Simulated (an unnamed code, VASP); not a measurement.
# CdSb2C: VASP beside the unnamed code

File POSCAR:

```
CdSb2C
1.0
    3.8836111704      0.0000000000      0.0000000000
   -1.9418055852      3.3633059320      0.0000000000
    0.0000000000      0.0000000000      7.3834847193
Cd C Sb
1 1 2
Direct
    0.3333333333      0.6666666667      0.0322846897
    0.6666666667      0.3333333333      0.5058247427
    0.3333333333      0.6666666667      0.4101986063
    0.6666666667      0.3333333333      0.8016919613
```

The input INCAR.step1:

```
ALGO = Normal ; EDIFF = 1E-4
ENCUT = 520 ; GGA = PE
ISMEAR = -1 ; LASPH = T
LCHARG = F ; LREAL = F
LWAVE = T ; NBANDS = 21
NELM = 100 ; PREC = Accurate
SIGMA = 0.02
```

INCAR.step2

```
ALGO = Normal ; EDIFF = 1E-6
ENCUT = 520 ; ISIF = 2
ISMEAR = -1 ; ISTART = 1
LASPH = T ; LCHARG = T
LELF = T ; LMIXTAU = T
LREAL = F ; LVHAR = T
LWAVE = F ; METAGGA = R2SCAN
NBANDS = 21 ; NELM = 100
PREC = Accurate ; SIGMA = 0.02
```

KPOINTS

```
k-points
0
Gamma
  12 12 4
```

Input for the unnamed code:

```yaml
crystal:
  lattice:
    - [3.8836111704, 0.0, 0.0]
    - [-1.9418055852, 3.363305932, 0.0]
    - [0.0, 0.0, 7.3834847193]
  atoms:
    - { symbol: Cd, position: [0.3333333333, 0.6666666667, 0.0322846897] }
    - { symbol: C, position: [0.6666666667, 0.3333333333, 0.5058247427] }
    - { symbol: Sb, position: [0.3333333333, 0.6666666667, 0.4101986063] }
    - { symbol: Sb, position: [0.6666666667, 0.3333333333, 0.8016919613] }
kpoints:
  mp_grid: { grid: [12, 12, 4] }
  band_path:
    path:
      - [0.0, 0.0, 0.0]
      - [0.5, 0.0, 0.0]
      - [0.3333333333, 0.3333333333, 0.0]
      - [0.0, 0.0, 0.5]
      - [0.5, 0.0, 0.5]
      - [0.3333333333, 0.3333333333, 0.5]
      - [0.0, 0.0, 0.3]
      - [0.4666666667, 0.0666666667, 0.5]
    npoints: 1
hamiltonian:
  xc: r2scan
scf:
  occupations: { method: fermi_dirac, width: 0.02 }
  n_extra_bands: 5
output:
  forces: true
  stress: true
  eigenvalues: true
```

Alike in both runs: task single point; functional r2SCAN; k mesh 12 × 12 × 4; occupations fermi-dirac, width 0.02 eV; no spin polarisation.

```csv
,VASP,unnamed code
version,VASP 6.6.1,unnamed code
potentials or method,"VASP PAW PBE potentials, release 64 (Cd, C, Sb)","plane waves, PAW"
plane-wave cutoff (eV),520,500
valence electrons in the cell,26,54
```

|  | VASP | unnamed code | unnamed code less VASP |
| --- | --- | --- | --- |
| pressure (GPa) | 0.2 | 0.0 | -0.18 |
| traceless stress, the component that is largest in VASP (GPa) | 0.13 | 0.03 | -0.096 |
| rms of the force components (eV/Å) | 0.023 | 0.001 | -0.0219 |

VASP's potentials were made for PBE, not for r2SCAN. Atom by atom the forces differ by 0.023 eV/Å (rms over components). VASP's potentials hold 26 valence electrons a cell and the unnamed code's 54, so a difference there can come from the potentials and not from the codes.

Neither program's run includes spin-orbit coupling.
